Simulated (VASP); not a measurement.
# MgO in VASP: further runs

MgO is run at these levels: PBE+D3(BJ); tasks: single point.

Program: VASP 6.6.1. These are calculated values, not measurements. Logs are shortened: lines on timing, memory, paths and dates and some standing lists are left out, and cuts for length are marked.

**1. The cell of the first run**

The cell holds a slab with vacuum, 2 atoms: a = 3.257 Å, b = 3.257 Å, c = 28.000 Å, α = 90.00°, β = 90.00°, γ = 120.00°.

**2. Single point, PBE+D3(BJ)**

Contents of INCAR:

```
PREC = Accurate
ENCUT = 520
EDIFF = 1E-6
ISMEAR = 0
SIGMA = 0.02
LREAL = False
LASPH = True
NELM = 120
ALGO = Normal
ISIF = 2
LWAVE = False
LCHARG = False
LDIPOL = True
IDIPOL = 3
DIPOL = 0.5 0.5 0.500
GGA = PE
IVDW = 12
NBANDS = 11
GGA_COMPAT = False
NELMDL = -8
```

Contents of KPOINTS:

```
regular mesh
0
Gamma
  9 9 1
```

Contents of POSCAR:

```
MgO
1.0
    3.2570000000      0.0000000000      0.0000000000
   -1.6285000000      2.8206447401      0.0000000000
    0.0000000000      0.0000000000     28.0000000000
Mg O
1 1
Direct
    0.3333333333      0.6666666667      0.5076607143
    0.6666666667      0.3333333333      0.4923392857
```

Potentials or basis: VASP PAW PBE potentials, release 64 (Mg, O).

Started as:

```sh
cat potpaw_PBE.64/Mg/POTCAR potpaw_PBE.64/O/POTCAR > POTCAR
mpirun -np 1 vasp_std > vasp.out
```

OUTCAR:

```text
PREC = Accurate
   ENCUT = 520
   EDIFF = 1E-6
   ISMEAR = 0
   LREAL = False
   LASPH = True
   NELM = 120
   ISIF = 2
   GGA = PE
   IVDW = 12
   NELMDL = -8
 IVDW          = 12

 ion  position               nearest neighbor table
   1  0.333  0.667  0.508-   2 1.93   2 1.93   2 1.93
   2  0.667  0.333  0.492-   1 1.93   1 1.93   1 1.93

  LATTYP: Found a hexagonal cell.
 ALAT       =     3.2570000000
 C/A-ratio  =     8.5968682837

  Lattice vectors:

 A1 = (   3.2570000000,   0.0000000000,   0.0000000000)
 A2 = (  -1.6285000000,   2.8206447401,   0.0000000000)
 A3 = (   0.0000000000,   0.0000000000,  28.0000000000)

Analysis of symmetry for initial positions (statically):
=====================================================================
 Subroutine PRICEL returns:
 Original cell was already a primitive cell.

 Routine SETGRP: Setting up the symmetry group for a
 hexagonal supercell.

 Subroutine GETGRP returns: Found  6 space group operations
 (whereof  6 operations were pure point group operations)
 out of a pool of 24 trial point group operations.

The static configuration has the point symmetry C_3v.

Analysis of symmetry for dynamics (positions and initial velocities):
=====================================================================
 Subroutine PRICEL returns:
 Original cell was already a primitive cell.

 Routine SETGRP: Setting up the symmetry group for a
 hexagonal supercell.

 Subroutine GETGRP returns: Found  6 space group operations
 (whereof  6 operations were pure point group operations)
 out of a pool of 24 trial point group operations.

The dynamic configuration has the point symmetry C_3v.

 Subroutine INISYM returns: Found  6 space group operations
 (whereof  6 operations are pure point group operations),
 and found     1 'primitive' translations

----------------------------------------------------------------------------------------

                                     Primitive cell

  volume of cell :     257.2315

  direct lattice vectors                    reciprocal lattice vectors
     3.257000000  0.000000000  0.000000000     0.307031010  0.177264436  0.000000000
    -1.628500000  2.820644740  0.000000000     0.000000000  0.354528873  0.000000000
     0.000000000  0.000000000 28.000000000     0.000000000  0.000000000  0.035714286

  length of vectors
     3.257000000  3.257000000 28.000000000     0.354528873  0.354528873  0.035714286

  position of ions in fractional coordinates (direct lattice)
     0.333333333  0.666666667  0.507660714
     0.666666667  0.333333333  0.492339286

  ion indices of the primitive-cell ions
   primitive index   ion index
                 1           1
                 2           2

----------------------------------------------------------------------------------------

 KPOINTS: regular mesh

Automatic generation of k-mesh.
 Grid dimensions read from file:
 generate k-points for:    9    9    1

 Generating k-lattice:

  Cartesian coordinates                     Fractional coordinates (reciprocal lattice)
     0.034114557  0.019696048  0.000000000     0.111111111  0.000000000  0.000000000
     0.000000000  0.039392097  0.000000000     0.000000000  0.111111111  0.000000000
     0.000000000  0.000000000  0.035714286     0.000000000  0.000000000  1.000000000

  Length of vectors
     0.039392097  0.039392097  0.035714286

  Shift w.r.t. Gamma in fractional coordinates (k-lattice)
     0.000000000  0.000000000  0.000000000

 Subroutine IBZKPT returns following result:
 ===========================================

 Found     12 irreducible k-points:

 Following reciprocal coordinates:
            Coordinates               Weight
  0.000000  0.000000  0.000000      1.000000
  0.111111  0.000000  0.000000      6.000000
  0.222222  0.000000  0.000000      6.000000
  0.333333  0.000000  0.000000      6.000000
  0.444444  0.000000  0.000000      6.000000
  0.111111  0.111111  0.000000      6.000000
  0.222222  0.111111  0.000000     12.000000
  0.333333  0.111111  0.000000     12.000000
  0.444444  0.111111  0.000000      6.000000
  0.222222  0.222222  0.000000      6.000000
  0.333333  0.222222  0.000000     12.000000
  0.333333  0.333333  0.000000      2.000000
   k-points           NKPTS =     12   k-points in BZ     NKDIM =     12   number of bands    NBANDS=     11
   number of dos      NEDOS =    301   number of ions     NIONS =      2
   total plane-waves  NPLWV = 120960
   dimension x,y,z NGX =    24 NGY =   24 NGZ =  210
   dimension x,y,z NGXF=    48 NGYF=   48 NGZF=  420
   ions per type =               1   1
   NGX,Y,Z   is equivalent  to a cutoff of  12.25, 12.25, 12.47 a.u.
   NGXF,Y,Z  is equivalent  to a cutoff of  24.50, 24.50, 24.94 a.u.
 SYSTEM =  unknown system
   PREC   = accura    normal or accurate (medium, high low for compatibility)
   ISTART =      0    job   : 0-new  1-cont  2-samecut
   ICHARG =      2    charge: 1-file 2-atom 10-const
   ISPIN  =      1    spin polarized calculation?
   LNONCOLLINEAR =      F non collinear calculations
   LSORBIT =      F    spin-orbit coupling
   LASPH  =      T    aspherical Exc in radial PAW
   ENCUT  =  520.0 eV  38.22 Ry    6.18 a.u.   6.06  6.06 52.06*2*pi/ulx,y,z
   NELM   =    120;   NELMIN=  2; NELMDL= -8     # of ELM steps
   EDIFF  = 0.1E-05   stopping-criterion for ELM
   LREAL  =      F    real-space projection
   EDIFFG = 0.1E-04   stopping-criterion for IOM
   NSW    =      0    number of steps for IOM
   IBRION =     -1    ionic relax: 0-MD 1-quasi-New 2-CG
   NFREE  =      0    steps in history (QN), initial steepest desc. (CG)
   ISIF   =      2    stress and relaxation
   ISYM   =      2    0-nonsym 1-usesym 2-fastsym
   POTIM  = 0.5000    time-step for ionic-motion
   TEBEG  =    0.0;   TEEND  =   0.0 temperature during run
   PSTRESS=    0.0 pullay stress
   NELECT =       8.0000    total number of electrons
   NUPDOWN=      -1.0000    fix difference up-down
   EMIN   =  10.00;   EMAX   =-10.00  energy-range for DOS
   EFERMI =   0.00;   METHOD = LEGACY
   ISMEAR =     0;   SIGMA  =   0.02  broadening in eV -4-tet -1-fermi 0-gaus
   EFERMI_NEDOS =   21; number of points for ismear=-14 and -15
   IALGO  =     38    algorithm
   IMIX   =      4    mixing-type and parameters
     AMIX     =   0.40;   BMIX     =  1.00
     AMIX_MAG =   1.60;   BMIX_MAG =  1.00
  volume/ion in A,a.u.               =     128.62       867.94
  Fermi-wavevector in a.u.,A,eV,Ry     =   0.514830  0.972887  3.606216  0.265049
  Thomas-Fermi vector in A             =   1.529979
   LORBIT       =      0    0 simple, 1 ext, 2 COOP (PROOUT), +10 PAW based schemes
   GGA     = PE    functional components
   LHFCALC =     F    Hartree Fock is set to
   AEXX    =    0.0000 exact exchange contribution
   IVDW    =    12    specifies the selected vdW correction
   LEPSILON=     F    determine dielectric tensor
   LRPA    =     F    only Hartree local field effects (RPA)
 non-spin polarized calculation
 Gauss-broadening in eV      SIGMA  =   0.02
  energy-cutoff  :      520.00
  volume of cell :      257.23
 maximum number of plane-waves:      6996
   NGX = 13   NGY = 13   NGZ =105

 number of electron       8.0000006 magnetization

 dipolmoment           0.000000      0.000000     -0.188645 electrons x Angstroem

 Free energy of the ion-electron system (eV)
  ---------------------------------------------------
  ext. energy  EPLUGINS =         0.00000000
  ---------------------------------------------------
  free energy    TOTEN  =       -10.53482472 eV

  energy without entropy =      -10.53482472  energy(sigma->0) =      -10.53482472

 E-fermi :  -5.0209     XC(G=0):  -1.4141

 val. band max:       -5.1732860599   @ k =   0.3333   0.3333   0.0000
 cond. band min:      -2.9782396836   @ k =   0.0000   0.0000   0.0000
 fundamental gap:      2.1950463763
 Fermi energy:        -5.0208802099

 k-point     1 :       0.0000    0.0000    0.0000
  band No.  band energies     occupation
      1     -20.4407      2.00000
      2      -6.4218      2.00000
      3      -5.2191      2.00000
      4      -5.2191      2.00000
      5      -2.9782      0.00000
      6      -1.1649      0.00000
      7      -0.6379      0.00000
      8       0.3063      0.00000
      9       1.3466      0.00000
     10       2.1045      0.00000
     11       2.5909      0.00000

 k-point     2 :       0.1111    0.0000    0.0000
  band No.  band energies     occupation
      1     -20.3937      2.00000
      2      -6.3351      2.00000
      3      -5.5285      2.00000
      4      -5.2532      2.00000
      5      -2.7296      0.00000
      6      -0.9220      0.00000
      7      -0.3889      0.00000
      8       0.5682      0.00000
      9       1.6071      0.00000
     10       2.3025      0.00000
     11       2.8338      0.00000

 k-point     3 :       0.2222    0.0000    0.0000
  band No.  band energies     occupation
      1     -20.2723      2.00000
      2      -6.3861      2.00000
      3      -5.8595      2.00000
      4      -5.3377      2.00000
      5      -2.1123      0.00000
      6      -0.2163      0.00000
      7       0.3261      0.00000
      8       1.3083      0.00000
      9       2.3403      0.00000
     10       2.8858      0.00000
     11       3.5482      0.00000
[... 99 lines left out ...]
 k-point    11 :       0.3333    0.2222    0.0000
  band No.  band energies     occupation
      1     -19.9938      2.00000
      2      -6.9821      2.00000
      3      -6.1015      2.00000
      4      -5.2352      2.00000
      5       0.5745      0.00000
      6       2.3498      0.00000
      7       3.2114      0.00000
      8       3.7171      0.00000
      9       4.3634      0.00000
     10       4.8614      0.00000
     11       5.2560      0.00000

 k-point    12 :       0.3333    0.3333    0.0000
  band No.  band energies     occupation
      1     -19.9689      2.00000
      2      -6.6858      2.00000
      3      -6.5496      2.00000
      4      -5.1733      2.00000
      5       1.6233      0.00000
      6       1.9149      0.00000
      7       3.2865      0.00000
      8       4.9673      0.00000
      9       5.0564      0.00000
     10       5.1880      0.00000
     11       5.6008      0.00000

------------------------ aborting loop because EDIFF is reached ----------------------------------------

 vacuum level on the upper side and lower side of the slab       (xc-potential included)        -1.838         1.811

 Edisp (eV)   -0.16359

 E8    (eV) :    -0.0681

  FORCE on cell =-STRESS in cart. coord.  units (eV):
  Direction    XX          YY          ZZ          XY          YZ          ZX
  --------------------------------------------------------------------------------------
  -------------------------------------------------------------------------------------
  Total       0.03384     0.03384    -0.87603     0.00000     0.00000     0.00000
  in kB       0.21080     0.21080    -5.45638     0.00000     0.00000     0.00000
  external pressure =       -1.68 kB  Pullay stress =        0.00 kB

 VOLUME and BASIS-vectors are now :
 -----------------------------------------------------------------------------
  energy-cutoff  :      520.00
  volume of cell :      257.23
      direct lattice vectors                 reciprocal lattice vectors
     3.257000000  0.000000000  0.000000000     0.307031010  0.177264436  0.000000000
    -1.628500000  2.820644740  0.000000000     0.000000000  0.354528873  0.000000000
     0.000000000  0.000000000 28.000000000     0.000000000  0.000000000  0.035714286

 POSITION                                       TOTAL-FORCE (eV/Angst)
 -----------------------------------------------------------------------------------
     -0.00000      1.88043     14.21450        -0.000000      0.000000     -2.021286
      1.62850      0.94021     13.78550         0.000000     -0.000000      2.021286
 -----------------------------------------------------------------------------------
    total drift:                               -0.000000      0.000000      0.000000

  FREE ENERGIE OF THE ION-ELECTRON SYSTEM (eV)
  ---------------------------------------------------
  free  energy   TOTEN  =       -10.6984143324 eV

  energy  without entropy=      -10.6984143324  energy(sigma->0) =      -10.69841433

 vacuum level on the upper side and lower side of the slab        -1.300         2.470
```

Run time: 98 s. Hardware: 1 thread of Intel Xeon 8259CL, shared host; peak memory 0.34 GiB.

What came out:

```
Free energy                : -10.6984 eV
Largest force              : 2.021 eV/Å
Band gap on the k mesh     : 2.20 eV (least direct gap 2.24 eV)
Dispersion energy per atom : -0.082 eV
```

Forces on the atoms (eV/Å):
```
Mg   0.000  0.000 -2.021
O    0.000  0.000  2.021
```

(Continued in part 2 of 2.)
